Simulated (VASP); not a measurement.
# MgN2O in VASP: single point with PBE+D3(BJ)

Aim: the single point of MgN2O with PBE+D3(BJ).

Program: VASP 6.6.1. These are calculated values, not measurements. Logs are shortened: lines on timing, memory, paths and dates and some standing lists are left out, and cuts for length are marked.

### 1 The cell of the first run

The cell holds a slab with vacuum, 4 atoms: a = 3.295 Å, b = 3.295 Å, c = 18.800 Å, α = 90.00°, β = 90.00°, γ = 120.00°.

### 2 Single point, PBE+D3(BJ)

INCAR

```
SYSTEM = MgN2O
  ALGO = Normal
  DIPOL = 0.5 0.5 0.326
  EDIFF = 1E-6
  ENCUT = 520
  GGA = PE
  GGA_COMPAT = .False.
  IDIPOL = 3
  ISIF = 2
  ISMEAR = 0
  IVDW = 12
  LASPH = .True.
  LCHARG = .False.
  LDIPOL = .True.
  LREAL = .False.
  LWAVE = .False.
  NBANDS = 17
  NELM = 120
  NELMDL = -8
  PREC = Accurate
  SIGMA = 0.05
```

KPOINTS

```
k-points
0
Gamma
  9 9 1
  0 0 0
```

POSCAR

```
MgN2O
1.0
    3.2945171183      0.0000000000      0.0000000000
   -1.6472585592      2.8531355176      0.0000000000
    0.0000000000      0.0000000000     18.8000000000
Mg O N
1 1 2
Direct
    0.3333333333      0.6666666667      0.2127659574
    0.6666666667      0.3333333333      0.2127659574
    0.8333333333      1.0000000000      0.4095744681
    0.8333333333      1.0000000000      0.4680851064
```

Potentials or basis: VASP PAW PBE potentials, release 64 (Mg, O, N).

Launch:

```sh
> cat potpaw_PBE.64/Mg/POTCAR potpaw_PBE.64/O/POTCAR potpaw_PBE.64/N/POTCAR > POTCAR
> mpirun -np 1 vasp_std > vasp.out
```

OUTCAR:

```text
SYSTEM = MgN2O
   EDIFF = 1E-6
   ENCUT = 520
   GGA = PE
   ISIF = 2
   ISMEAR = 0
   IVDW = 12
   LASPH = .True.
   LREAL = .False.
   NELM = 120
   NELMDL = -8
   PREC = Accurate
 IVDW          = 12

 ion  position               nearest neighbor table
   1  0.333  0.667  0.213-   2 1.90   2 1.90   2 1.90
   2  0.667  0.333  0.213-   1 1.90   1 1.90   1 1.90
   3  0.833  0.000  0.410-   4 1.10
   4  0.833  0.000  0.468-   3 1.10

  LATTYP: Found a hexagonal cell.
 ALAT       =     3.2945171183
 C/A-ratio  =     5.7064508469

  Lattice vectors:

 A1 = (   3.2945171183,   0.0000000000,   0.0000000000)
 A2 = (  -1.6472585592,   2.8531355176,   0.0000000000)
 A3 = (   0.0000000000,   0.0000000000,  18.8000000000)

Analysis of symmetry for initial positions (statically):
=====================================================================
 Subroutine PRICEL returns:
 Original cell was already a primitive cell.

 Routine SETGRP: Setting up the symmetry group for a
 hexagonal supercell.

 Subroutine GETGRP returns: Found  1 space group operations
 (whereof  1 operations were pure point group operations)
 out of a pool of 24 trial point group operations.

The static configuration has the point symmetry C_1 .

Analysis of symmetry for dynamics (positions and initial velocities):
=====================================================================
 Subroutine PRICEL returns:
 Original cell was already a primitive cell.

 Routine SETGRP: Setting up the symmetry group for a
 hexagonal supercell.

 Subroutine GETGRP returns: Found  1 space group operations
 (whereof  1 operations were pure point group operations)
 out of a pool of 24 trial point group operations.

The dynamic configuration has the point symmetry C_1 .

 Subroutine INISYM returns: Found  1 space group operations
 (whereof  1 operations are pure point group operations),
 and found     1 'primitive' translations

----------------------------------------------------------------------------------------

                                     Primitive cell

  volume of cell :     176.7144

  direct lattice vectors                    reciprocal lattice vectors
     3.294517118  0.000000000  0.000000000     0.303534620  0.175245794  0.000000000
    -1.647258559  2.853135518  0.000000000     0.000000000  0.350491589  0.000000000
     0.000000000  0.000000000 18.800000000     0.000000000  0.000000000  0.053191489

  length of vectors
     3.294517118  3.294517118 18.800000000     0.350491589  0.350491589  0.053191489

[... 95 lines left out ...]
   NELECT =      18.0000    total number of electrons
   NUPDOWN=      -1.0000    fix difference up-down
   EMIN   =  10.00;   EMAX   =-10.00  energy-range for DOS
   EFERMI =   0.00;   METHOD = LEGACY
   ISMEAR =     0;   SIGMA  =   0.05  broadening in eV -4-tet -1-fermi 0-gaus
   EFERMI_NEDOS =   21; number of points for ismear=-14 and -15
   IALGO  =     38    algorithm
   IMIX   =      4    mixing-type and parameters
     AMIX     =   0.40;   BMIX     =  1.00
     AMIX_MAG =   1.60;   BMIX_MAG =  1.00
  volume/ion in A,a.u.               =      44.18       298.13
  Fermi-wavevector in a.u.,A,eV,Ry     =   0.764554  1.444798  7.953194  0.584543
  Thomas-Fermi vector in A             =   1.864481
   LORBIT       =      0    0 simple, 1 ext, 2 COOP (PROOUT), +10 PAW based schemes
   GGA     = PE    functional components
   LHFCALC =     F    Hartree Fock is set to
   AEXX    =    0.0000 exact exchange contribution
   IVDW    =    12    specifies the selected vdW correction
   LEPSILON=     F    determine dielectric tensor
   LRPA    =     F    only Hartree local field effects (RPA)
 non-spin polarized calculation
 Gauss-broadening in eV      SIGMA  =   0.05
  energy-cutoff  :      520.00
  volume of cell :      176.71
 maximum number of plane-waves:      4788
 NGX is ok and might be reduce to    28
   NGX = 13   NGY = 13   NGZ = 69

 dipolmoment           0.000000      0.000000     -0.002498 electrons x Angstroem

 number of electron      18.0000001 magnetization

 dipolmoment           0.000000      0.000000      0.001107 electrons x Angstroem

 Free energy of the ion-electron system (eV)
  ---------------------------------------------------
  ext. energy  EPLUGINS =         0.00000000
  ---------------------------------------------------
  free energy    TOTEN  =       -27.54187986 eV

  energy without entropy =      -27.54187986  energy(sigma->0) =      -27.54187986

 E-fermi :  -3.3890     XC(G=0):  -3.5200

 val. band max:       -3.6861519240   @ k =   0.3333   0.3333   0.0000
 cond. band min:      -1.5113396246   @ k =   0.4444  -0.0000   0.0000
 fundamental gap:      2.1748122994
 Fermi energy:        -3.3890055596

 k-point     1 :       0.0000    0.0000    0.0000
  band No.  band energies     occupation
      1     -27.1746      2.00000
      2     -19.0301      2.00000
      3     -12.4412      2.00000
      4      -9.7058      2.00000
      5      -9.7035      2.00000
      6      -9.3205      2.00000
[... 457 lines left out ...]
      4     -10.8917      2.00000
      5     -10.0512      2.00000
      6      -8.6690      2.00000
[... 9 lines left out ...]
     16       5.8196      0.00000
     17       6.1685      0.00000

 [... further k-points ...]

------------------------ aborting loop because EDIFF is reached ----------------------------------------

 vacuum level on the upper side and lower side of the slab       (xc-potential included)        -0.102        -0.115

 Edisp (eV)   -0.30909

 E8    (eV) :    -0.1074

  FORCE on cell =-STRESS in cart. coord.  units (eV):
  Direction    XX          YY          ZZ          XY          YZ          ZX
  --------------------------------------------------------------------------------------
  -------------------------------------------------------------------------------------
  Total       0.28778     0.29053     2.00743    -0.01705    -0.01312     0.00588
  in kB       2.60912     2.63405    18.20036    -0.15458    -0.11896     0.05331
  external pressure =        7.81 kB  Pullay stress =        0.00 kB

 VOLUME and BASIS-vectors are now :
 -----------------------------------------------------------------------------
  energy-cutoff  :      520.00
  volume of cell :      176.71
      direct lattice vectors                 reciprocal lattice vectors
     3.294517118  0.000000000  0.000000000     0.303534620  0.175245794  0.000000000
    -1.647258559  2.853135518  0.000000000     0.000000000  0.350491589  0.000000000
     0.000000000  0.000000000 18.800000000     0.000000000  0.000000000  0.053191489

 POSITION                                       TOTAL-FORCE (eV/Angst)
 -----------------------------------------------------------------------------------
     -0.00000      1.90209      4.00000         0.003281      0.001475      0.028270
      1.64726      0.95105      4.00000        -0.005224      0.003014      0.007538
      2.74543      0.00000      7.70000         0.003277     -0.007723     -2.085559
      2.74543      0.00000      8.80000        -0.001334      0.003234      2.049751
 -----------------------------------------------------------------------------------
    total drift:                                0.000010     -0.000019      0.000260

  FREE ENERGIE OF THE ION-ELECTRON SYSTEM (eV)
  ---------------------------------------------------
  free  energy   TOTEN  =       -27.8509653232 eV

  energy  without entropy=      -27.8509653232  energy(sigma->0) =      -27.85096532

 vacuum level on the upper side and lower side of the slab         1.802         1.783
```

Run time: 3.7 min. Hardware: 1 thread of Intel Xeon 8481C, shared host; peak memory 0.4 GiB.

Results:

```yaml
Free_energy: -27.8510 eV
Largest_force: 2.086 eV/Å
Band_gap_on_the_k_mesh: 2.17 eV (least direct gap 2.28 eV)
Dispersion_energy_per_atom: -0.077 eV
```

Forces in eV/Å, atoms in the order of the input:
```
Mg   0.003  0.001  0.028
O   -0.005  0.003  0.008
N    0.003 -0.008 -2.086
N   -0.001  0.003  2.050
```

Levels at points of the mesh, in eV from the valence-band top:
```
           k point  band 6  band 7  band 8  band 9  band 10  band 11  band 12  band 13
(0.00, 0.00, 0.00)   -5.63   -0.93   -0.32   -0.32     3.55     3.93     3.94     5.24
```

Caveat: the standard files for N, O and F lose accuracy on very short bonds.
